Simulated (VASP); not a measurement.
Wanted: the native input for a VASP 6.6.1 run.

```yaml
Task: single point
Functional: PBE
Potentials_or_basis: VASP PAW PBE potentials, release 64 (C)
Cutoff: 520 eV
k_mesh: 6 × 6 × 6
Occupations: gaussian, width 0.05 eV
Spin: no spin polarisation
Dipole_correction: no
Further_INCAR_settings: LREAL = Auto; ALGO = Normal; EDIFF = 1e-06; NBANDS = 43
```

The structure of C (a cell with a defect) lies in POSCAR:

```
C
1.0
    3.5715485858      0.0000000000     -3.5715485858
    0.0000000000      3.5715485858     -3.5715485858
    3.5715485858      3.5715485858      0.0000000000
C
15
Direct
    0.2500000000      0.2500000000      0.2500000000
    0.2500000000      0.7500000000      0.7500000000
    0.2500000000      0.7500000000      0.2500000000
    0.7500000000      0.2500000000      0.7500000000
    0.7500000000      0.2500000000      0.2500000000
    0.7500000000      0.7500000000      0.7500000000
    0.7500000000      0.7500000000      0.2500000000
    0.1250000000      0.1250000000      0.1250000000
    0.1250000000      0.1250000000      0.6250000000
    0.1250000000      0.6250000000      0.1250000000
    0.1650069881      0.6250000000      0.6049965060
    0.6250000000      0.1250000000      0.1250000000
    0.6250000000      0.1250000000      0.6250000000
    0.6250000000      0.6250000000      0.1250000000
    0.6250000000      0.6250000000      0.6250000000
```

This cell differs from its parent crystal: atoms taken out, atom 11 moved 0.000 of the way to it and -0.175 Å across, host rigid.

The input as run:

INCAR

```
SYSTEM = C
  PREC = Accurate
  ENCUT = 520
  EDIFF = 1E-6
  ISMEAR = 0
  SIGMA = 0.05
  LREAL = Auto
  LASPH = .True.
  NELM = 80
  ALGO = Normal
  ISIF = 2
  LWAVE = .False.
  LCHARG = .False.
  GGA = PE
  NBANDS = 43
```

KPOINTS

```
regular mesh
0
Gamma
  6 6 6
  0 0 0
```

Potentials or basis: VASP PAW PBE potentials, release 64 (C).

Run with:

```sh
$ cat potpaw_PBE.64/C/POTCAR > POTCAR
$ mpirun -np 1 vasp_std > vasp.out
```

Results of the run:

* Pressure: -3.9 GPa
* Largest force: 5.391 eV/Å
* Band gap on the k mesh: zero (bands 30 and 31 overlap by 1.86 eV)

Caveat: the cell differs from its parent crystal (atoms taken out, atom 11 moved 0.000 of the way to it and -0.175 Å across, host rigid).

It took 8.2 min on 1 thread of Intel(R) Xeon(R) 6975P-C (Granite Rapids), with other jobs on the host, peak memory 0.31 GiB.
